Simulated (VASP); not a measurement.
# As in VASP: single point with PBE+D3(BJ)

Aim: the single point of As with PBE+D3(BJ).

All numbers are computed with VASP 6.6.1; they aren't measurements. Logs are shortened: lines on timing, memory, paths and dates and some standing lists are left out, and cuts for length are marked.

### 1 The cell of the first run

The cell holds a slab with vacuum, 6 atoms: a = 6.185 Å, b = 6.185 Å, c = 19.600 Å, α = 90.00°, β = 90.00°, γ = 120.00°.

### 2 Single point, PBE+D3(BJ)

INCAR reads:

```
ALGO     = Normal         # electronic algorithm
DIPOL    = 0.5 0.5 0.586
EDIFF    = 1E-6           # SCF threshold, eV
ENCUT    = 400            # plane-wave cutoff, eV
GGA      = PE             # functional
GGA_COMPAT= F            
IDIPOL   = 3            
ISIF     = 2              # what is computed and relaxed
ISMEAR   = 0              # smearing method
IVDW     = 12             # dispersion correction
LASPH    = T              # aspherical terms in the spheres
LCHARG   = T              # write CHGCAR
LDIPOL   = T            
LELF     = T              # ELF
LREAL    = F              # projectors in reciprocal space
LVACPOTAV= T            
LVHAR    = T            
LWAVE    = F              # write WAVECAR
NBANDS   = 24             # bands
NELM     = 120            # most SCF steps
NELMDL   = -8           
PREC     = Accurate       # precision mode
SIGMA    = 0.04           # smearing width, eV
```

KPOINTS reads:

```
k-points
0
Gamma
  6 6 1
```

POSCAR reads:

```
As
1.0
    6.1849724165      0.0000000000      0.0000000000
   -3.0924862082      5.3563432344      0.0000000000
    0.0000000000      0.0000000000     19.6000000000
As
6
Direct
    0.6666670000      0.6666670000      0.5515077377
    0.3356189621      1.0016569787      0.5505456847
    0.9988805133      0.3287314257      0.5498575910
    0.3309689257      0.3312496620      0.6221873462
    1.0025507882      0.6647986558      0.6206923412
    0.6667602304      1.0010447294      0.6226938142
```

Potentials or basis: VASP PAW PBE potentials, release 64 (As).

Started as:

```
$ cat potpaw_PBE.64/As/POTCAR > POTCAR
$ mpirun -np 1 vasp_std > vasp.out
```

OUTCAR:

```text
EDIFF = 1E-6
   ENCUT = 400
   GGA = PE
   ISIF = 2
   ISMEAR = 0
   IVDW = 12
   LASPH = T
   LREAL = F
   NELM = 120
   NELMDL = -8
   PREC = Accurate
 IVDW          = 12

 ion  position               nearest neighbor table
   1  0.667  0.667  0.552-   5 2.49   6 2.49   4 2.50
   2  0.336  0.002  0.551-   5 2.49   4 2.49   6 2.49
   3  0.999  0.329  0.550-   4 2.49   5 2.49   6 2.49
   4  0.331  0.331  0.622-   2 2.49   3 2.49   1 2.50
   5  0.003  0.665  0.621-   1 2.49   2 2.49   3 2.49
   6  0.667  0.001  0.623-   3 2.49   2 2.49   1 2.49

  LATTYP: Found a hexagonal cell.
 ALAT       =     6.1849724165
 C/A-ratio  =     3.1689712872

  Lattice vectors:

 A1 = (   6.1849724165,   0.0000000000,   0.0000000000)
 A2 = (  -3.0924862082,   5.3563432344,   0.0000000000)
 A3 = (   0.0000000000,   0.0000000000,  19.6000000000)

Analysis of symmetry for initial positions (statically):
=====================================================================
 Subroutine PRICEL returns:
 Original cell was already a primitive cell.

 Routine SETGRP: Setting up the symmetry group for a
 hexagonal supercell.

 Subroutine GETGRP returns: Found  1 space group operations
 (whereof  1 operations were pure point group operations)
 out of a pool of 24 trial point group operations.

The static configuration has the point symmetry C_1 .

Analysis of symmetry for dynamics (positions and initial velocities):
=====================================================================
 Subroutine PRICEL returns:
 Original cell was already a primitive cell.

 Routine SETGRP: Setting up the symmetry group for a
 hexagonal supercell.

 Subroutine GETGRP returns: Found  1 space group operations
 (whereof  1 operations were pure point group operations)
 out of a pool of 24 trial point group operations.

The dynamic configuration has the point symmetry C_1 .

 Subroutine INISYM returns: Found  1 space group operations
 (whereof  1 operations are pure point group operations),
 and found     1 'primitive' translations

----------------------------------------------------------------------------------------

                                     Primitive cell

  volume of cell :     649.3252

[... 87 lines left out ...]
   LSORBIT =      F    spin-orbit coupling
   LASPH  =      T    aspherical Exc in radial PAW
   ENCUT  =  400.0 eV  29.40 Ry    5.42 a.u.  10.09 10.09 31.96*2*pi/ulx,y,z
   NELM   =    120;   NELMIN=  2; NELMDL= -8     # of ELM steps
   EDIFF  = 0.1E-05   stopping-criterion for ELM
   LREAL  =      F    real-space projection
[... 7 lines left out ...]
   TEBEG  =    0.0;   TEEND  =   0.0 temperature during run
   PSTRESS=    0.0 pullay stress
   NELECT =      30.0000    total number of electrons
   NUPDOWN=      -1.0000    fix difference up-down
   EMIN   =  10.00;   EMAX   =-10.00  energy-range for DOS
   EFERMI =   0.00;   METHOD = LEGACY
   ISMEAR =     0;   SIGMA  =   0.04  broadening in eV -4-tet -1-fermi 0-gaus
   EFERMI_NEDOS =   21; number of points for ismear=-14 and -15
   IALGO  =     38    algorithm
   IMIX   =      4    mixing-type and parameters
     AMIX     =   0.40;   BMIX     =  1.00
     AMIX_MAG =   1.60;   BMIX_MAG =  1.00
  volume/ion in A,a.u.               =     108.22       730.31
  Fermi-wavevector in a.u.,A,eV,Ry     =   0.587437  1.110095  4.695126  0.345082
  Thomas-Fermi vector in A             =   1.634310
   LORBIT       =      0    0 simple, 1 ext, 2 COOP (PROOUT), +10 PAW based schemes
   GGA     = PE    functional components
   LHFCALC =     F    Hartree Fock is set to
   AEXX    =    0.0000 exact exchange contribution
   IVDW    =    12    specifies the selected vdW correction
   LEPSILON=     F    determine dielectric tensor
   LRPA    =     F    only Hartree local field effects (RPA)
 non-spin polarized calculation
 Gauss-broadening in eV      SIGMA  =   0.04
  energy-cutoff  :      400.00
  volume of cell :      649.33
 maximum number of plane-waves:     11841
   NGX = 21   NGY = 21   NGZ = 63

 dipolmoment           0.000000      0.000000      0.000008 electrons x Angstroem

 number of electron      30.0000001 magnetization

 dipolmoment           0.000000      0.000000     -0.000000 electrons x Angstroem

 Free energy of the ion-electron system (eV)
  ---------------------------------------------------
  ext. energy  EPLUGINS =         0.00000000
  ---------------------------------------------------
  free energy    TOTEN  =       -27.98125897 eV

  energy without entropy =      -27.98125897  energy(sigma->0) =      -27.98125897

 E-fermi :  -3.1678     XC(G=0):  -2.6787

 val. band max:       -3.3354017095   @ k =   0.0000   0.0000   0.0000
 cond. band min:      -1.7944385629   @ k =   0.3333   0.3333   0.0000
 fundamental gap:      1.5409631466
 Fermi energy:        -3.1678401549

 k-point     1 :       0.0000    0.0000    0.0000
  band No.  band energies     occupation
      1     -17.0248      2.00000
      2     -13.3867      2.00000
      3     -13.3822      2.00000
      4     -13.3751      2.00000
      5     -13.3561      2.00000
      6     -10.6120      2.00000
[... 529 lines left out ...]
     23       1.2186      0.00000
     24       1.2479      0.00000

------------------------ aborting loop because EDIFF is reached ----------------------------------------

 Edisp (eV)   -1.27255

 E8    (eV) :    -0.5769

  FORCE on cell =-STRESS in cart. coord.  units (eV):
  Direction    XX          YY          ZZ          XY          YZ          ZX
  --------------------------------------------------------------------------------------
  -------------------------------------------------------------------------------------
  Total       0.27006     0.22916     0.46934    -0.00061    -0.00120     0.06179
  in kB       0.66635     0.56545     1.15807    -0.00151    -0.00297     0.15247
  external pressure =        0.80 kB  Pullay stress =        0.00 kB

 VOLUME and BASIS-vectors are now :
 -----------------------------------------------------------------------------
  energy-cutoff  :      400.00
  volume of cell :      649.33
      direct lattice vectors                 reciprocal lattice vectors
     6.184972416  0.000000000  0.000000000     0.161682209  0.093347267  0.000000000
    -3.092486208  5.356343234  0.000000000     0.000000000  0.186694533  0.000000000
     0.000000000  0.000000000 19.600000000     0.000000000  0.000000000  0.051020408

 POSITION                                       TOTAL-FORCE (eV/Angst)
 -----------------------------------------------------------------------------------
      2.06166      3.57090     10.80955        -0.063652     -0.012485     -0.127236
      2.07067      0.00888     10.79070         0.024689     -0.020541     -0.139137
      5.16145      1.76080     10.77721        -0.005047      0.033435     -0.091824
      1.02265      1.77429     12.19487         0.030721      0.029202      0.099793
     -2.04010      3.56089     12.16557        -0.020944     -0.008875      0.190367
      4.12066      0.00560     12.20480         0.034233     -0.020736      0.068037
 -----------------------------------------------------------------------------------
    total drift:                               -0.000087     -0.000382      0.000007

  FREE ENERGIE OF THE ION-ELECTRON SYSTEM (eV)
  ---------------------------------------------------
  free  energy   TOTEN  =       -29.2538042478 eV

  energy  without entropy=      -29.2538042478  energy(sigma->0) =      -29.25380425

 vacuum level on the upper side and lower side of the slab         1.953         1.953
```

stdout:

```text
POSCAR found type information on POSCAR As
 POSCAR found :  1 types and       6 ions
 scaLAPACK will be used
 LDA part: xc-table for (Slater+PW92), standard interpolation
 POSCAR, INCAR and KPOINTS ok, starting setup
 FFT: planning ... GRIDC
 FFT: planning ... GRID_SOFT
 FFT: planning ... GRID
 WAVECAR not read
 entering main loop
 -----------------------------------------------------------------------------
|                                                                             |
|           W    W    AA    RRRRR   N    N  II  N    N   GGGG   !!!           |
|           W    W   A  A   R    R  NN   N  II  NN   N  G    G  !!!           |
|           W    W  A    A  R    R  N N  N  II  N N  N  G       !!!           |
|           W WW W  AAAAAA  RRRRR   N  N N  II  N  N N  G  GGG   !            |
|           WW  WW  A    A  R   R   N   NN  II  N   NN  G    G                |
|           W    W  A    A  R    R  N    N  II  N    N   GGGG   !!!           |
|                                                                             |
|     Did not find any points to average over, which means that no vacuum     |
|     field-free region was found. Please increase the size of  your cell     |
|     in the dimension of the dipole correction to obtain accurate            |
|     workfunction values.                                                    |
|                                                                             |
 -----------------------------------------------------------------------------
```

It took 13 min on 1 thread of Intel Xeon 8259CL, shared host; peak memory 0.52 GiB.

What came out:

```
Free energy                : -29.2538 eV
Largest force              : 0.192 eV/Å
Band gap on the k mesh     : 1.54 eV
Dispersion energy per atom : -0.212 eV
```

Forces on the atoms (eV/Å):
```
As  -0.064 -0.012 -0.127
As   0.025 -0.021 -0.139
As  -0.005  0.033 -0.092
As   0.031  0.029  0.100
As  -0.021 -0.009  0.190
As   0.034 -0.021  0.068
```

Levels at points of the mesh, in eV from the valence-band top:
```
           k point  band 12  band 13  band 14  band 15  band 16  band 17  band 18  band 19
(0.00, 0.00, 0.00)    -2.04    -0.69    -0.01     0.00     1.89     1.90     2.03     3.51
(0.50, 0.00, 0.00)    -1.95    -1.68    -0.50    -0.48     1.93     2.74     2.75     3.06
(0.00, 0.50, 0.00)    -1.94    -1.68    -0.53    -0.44     1.93     2.73     2.76     3.06
(0.50, 0.50, 0.00)    -1.95    -1.68    -0.53    -0.45     1.93     2.74     2.75     3.05
```
